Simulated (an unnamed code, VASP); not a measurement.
## Na2IrBr: VASP beside the unnamed code

```
Na Ir Br
1.0
     4.09542    0.00000    0.00000
     0.00000    6.98053    0.00000
     0.00000   -2.39287    6.67235
Na Ir Br
4 2 2
Direct
  0.02037 0.76842 0.25537
  0.52121 0.76797 0.75364
  0.02121 0.23203 0.74636
  0.52037 0.23158 0.24463
  0.52013 0.50073 0.00034
  0.02013 0.49927 0.49966
  0.02162 0.99945 0.99954
  0.52162 0.00055 0.50046
```

Alike in both runs: task single point; functional LDA; k mesh 5 × 3 × 3; occupations fermi-dirac, width 0.0393 eV; no spin polarisation.

|  | VASP | unnamed code |
| --- | --- | --- |
| version | VASP 6.6.1 | unnamed code |
| potentials or method | VASP PAW LDA potentials, release 64 (Na_pv, Ir, Br) | PAW plane waves |
| plane-wave cutoff (eV) | 520 | 500 |
| valence electrons in the cell | 60 | 84 |

```csv
,VASP,unnamed code,unnamed code less VASP
gap on the k mesh at the Fermi level (eV),none,none,-
pressure (GPa),-2.0,-2.0,-0.02
"traceless stress, the component that is largest in VASP (GPa)",3.68,3.69,+0.018
rms of the force components (eV/Å),0.015,0.016,+0.0010
```

LDA's correlation is that of Perdew and Zunger in VASP and of Perdew and Wang (1992) in the unnamed code. Atom by atom the forces differ by 0.002 eV/Å (rms over components). A gap of «none» marks a metal or a gap that the smearing closes. VASP's potentials hold 60 valence electrons a cell and the unnamed code's 84, so a difference there can come from the potentials and not from the codes.

Neither program's run includes spin-orbit coupling.

How long it took:

|  | VASP | unnamed code |
| --- | --- | --- |
| wall time | not given | 12 s |
| run on | 1 core | 1 thread |
| processor | AMD EPYC 9R45 (Zen 5) | Intel Xeon 6975P-C (Granite Rapids) |
| launch command | `mpirun -np 1 vasp_std > vasp.out` | `dft run input.yaml --threads 1 --pin off --max-ram 2560MiB --backend cpu --events-out ev --progress --plain --runs-dir out` |

Each run was timed once on a shared host, so it is rough. A time includes anything else that the run computed. The unnamed code was a development build.
